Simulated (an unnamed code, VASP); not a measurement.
# Two plane-wave programs on W

```
W
1.0
     5.03152    0.00000    0.00000
     0.00000    5.03152    0.00000
     0.00000    0.00000    5.03152
W
8
Direct
  0.00000 0.00000 0.00000
  0.50000 0.50000 0.50000
  0.00000 0.50000 0.25000
  0.00000 0.50000 0.75000
  0.25000 0.00000 0.50000
  0.75000 0.00000 0.50000
  0.50000 0.75000 0.00000
  0.50000 0.25000 0.00000
```

Alike in both runs: functional PBEsol; k mesh 5 × 5 × 5; occupations fermi-dirac, width 0.1 eV; no spin polarisation.

The unnamed code relaxed the structure, and its values are those at the end. VASP's run is a single point on that final structure, the one shown.

|  | VASP | unnamed code |
| --- | --- | --- |
| version | VASP 6.6.1 | unnamed code |
| potentials or method | VASP PAW PBE potentials, release 64 (W_sv) | plane waves (420 eV) with PAW, scalar-relativistic |
| plane-wave cutoff (eV) | 520 | 420 |
| valence electrons in the cell | 112 | 112 |

VASP gave:

```
pressure (GPa) : 0.8
```

Problem. What did the unnamed code give for the same quantities?

Solution. Pressure (GPa): 0.0.

VASP's potentials were made for PBE, not for PBEsol, and the unnamed code warns of the same on its side.

Neither program's run includes spin-orbit coupling.

Run times:

|  | unnamed code | VASP |
| --- | --- | --- |
| wall time | 8 s | not given |
| run on | 4 threads | 1 core |
| processor | Intel Xeon Platinum 8259CL (Skylake/Cascade Lake) | Intel Xeon Platinum 8488C (Sapphire Rapids) |
| launch command | `dft run input.yaml --threads 4 --pin off --max-ram 8192MiB --backend cpu --events-out ev --progress --plain --runs-dir out` | `mpirun -np 1 vasp_std > vasp.out` |

Each time is that of a single run on a shared host, so it is rough. The unnamed code's time covers its whole relaxation, of 5 steps. The unnamed code was a development build. These times show the scale of the cost.
